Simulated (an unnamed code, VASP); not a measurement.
# Two plane-wave programs on ScSn3Se

```
CELL_PARAMETERS angstrom
4.39876 0.00000 0.00000
0.00000 4.39876 0.00000
0.00000 0.00000 7.59699
ATOMIC_POSITIONS crystal
Sc 0.00000 0.00000 0.14430
Sn 0.00000 0.50000 0.42664
Sn 0.50000 0.50000 0.07145
Sn 0.50000 0.00000 0.42664
Se 0.50000 0.50000 0.69888
```

Change from the starting cell: species swapped into the NdBPt3 type (P4mm, No. 99).

Alike in both runs: functional PBE; k mesh 8 × 8 × 6; occupations gaussian, width 0.1 eV; no spin polarisation.

The unnamed code relaxed the structure, and its values are those at the end. VASP's run is a single point on that final structure, the one shown.

|  | VASP | unnamed code |
| --- | --- | --- |
| version | VASP 6.6.1 | unnamed code |
| potentials or method | VASP PAW PBE potentials, release 64 (Sc_sv, Sn_d, Se) | scalar-relativistic, plane waves, PAW |
| plane-wave cutoff (eV) | 520 | 420 |
| valence electrons in the cell | 59 | 69 |

```tsv
	VASP	unnamed code	unnamed code less VASP
gap on the k mesh at the Fermi level (eV)	none	none	-
pressure (GPa)	0.0	0.0	0.00
```

A gap of «none» marks a metal or a gap that the smearing closes. The functional is the same, so the differences come from potentials, cutoffs and numerics. VASP's potentials hold 59 valence electrons a cell and the unnamed code's 69, so a difference there can come from the potentials and not from the codes.

Run times:

|  | unnamed code | VASP |
| --- | --- | --- |
| wall time | 217 s | not given |
| run on | 1 thread | 1 core |
| processor | AMD EPYC 7R43 (Zen 3) | Intel Xeon 6975P-C (Granite Rapids) |
| launch command | `dft run input.yaml --threads 1 --pin off --max-ram 2560MiB --backend cpu --events-out ev --progress --plain --runs-dir out` | `mpirun -np 1 vasp_std > vasp.out` |

Each run was timed once on a host shared with other jobs, which can slow it. The unnamed code's time covers its whole relaxation, of 5 steps. The unnamed code was a development build.
